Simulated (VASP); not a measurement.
Write the native input for VASP 6.6.1 that does the following.

```
Task                   : relaxation of cell and atoms
Functional             : PBE
Potentials or basis    : VASP PAW PBE potentials, release 64 (P)
Cutoff                 : 500 eV
k mesh                 : 14 × 14 × 14
Occupations            : gaussian, width 0.1 eV
Spin                   : no spin polarisation
Dipole correction      : no
Further INCAR settings : ALGO = Normal; EDIFF = 1e-07; IBRION = 2; EDIFFG = -0.01; NSW = 100; ISIF = 3
```

The structure of P lies in POSCAR:

```
P
1.0
   -2.3388557013      2.3388557013      2.3388557013
    2.3388557013     -2.3388557013      2.3388557013
    2.3388557013      2.3388557013     -2.3388557013
P
3
Direct
    0.0000000000      0.5000000000      0.5000000000
    0.5000000000      0.0000000000      0.5000000000
    0.5000000000      0.5000000000      0.0000000000
```

The cell was generated, and may not be a known phase.

One way to write it, as run:

INCAR

```
PREC = Accurate ; ENCUT = 500
EDIFF = 1E-7 ; ISMEAR = 0
SIGMA = 0.1 ; LREAL = F
LASPH = T ; NELM = 120
ALGO = Normal ; ISIF = 3
LWAVE = F ; LCHARG = F
GGA = PE ; IBRION = 2
NSW = 100 ; EDIFFG = -0.01
GGA_COMPAT = F ; NELMIN = 4
```

KPOINTS

```
Automatic mesh
0
Gamma
  14 14 14
```

Potentials or basis: VASP PAW PBE potentials, release 64 (P).

Command:

```console
$ cat potpaw_PBE.64/P/POTCAR > POTCAR
$ mpirun -np 1 vasp_std > vasp.out
```

It gave:

```json
{
  "Relaxed volume": "16.96 Å³/atom",
  "Relaxed cell": "a = 4.043 Å, b = 4.043 Å, c = 4.043 Å, α = 109.47°, β = 109.47°, γ = 109.47°",
  "Space group after relaxing (to 0.1 Å)": "Im-3m (No. 229)",
  "Energy gained by relaxing": "0.2 meV/atom",
  "Ionic steps": "3",
  "Pressure after relaxing": "0.0 GPa",
  "Band gap on the k mesh": "zero (an odd number of electrons rules out a gap without spin polarisation)"
}
```

Caveat: an odd number of electrons without spin polarisation forces a metal; a magnetic or distorted state may lie lower.

Wall time 61 s on 1 thread of Intel Xeon 8481C, with other jobs on the host, peak memory 0.19 GiB.
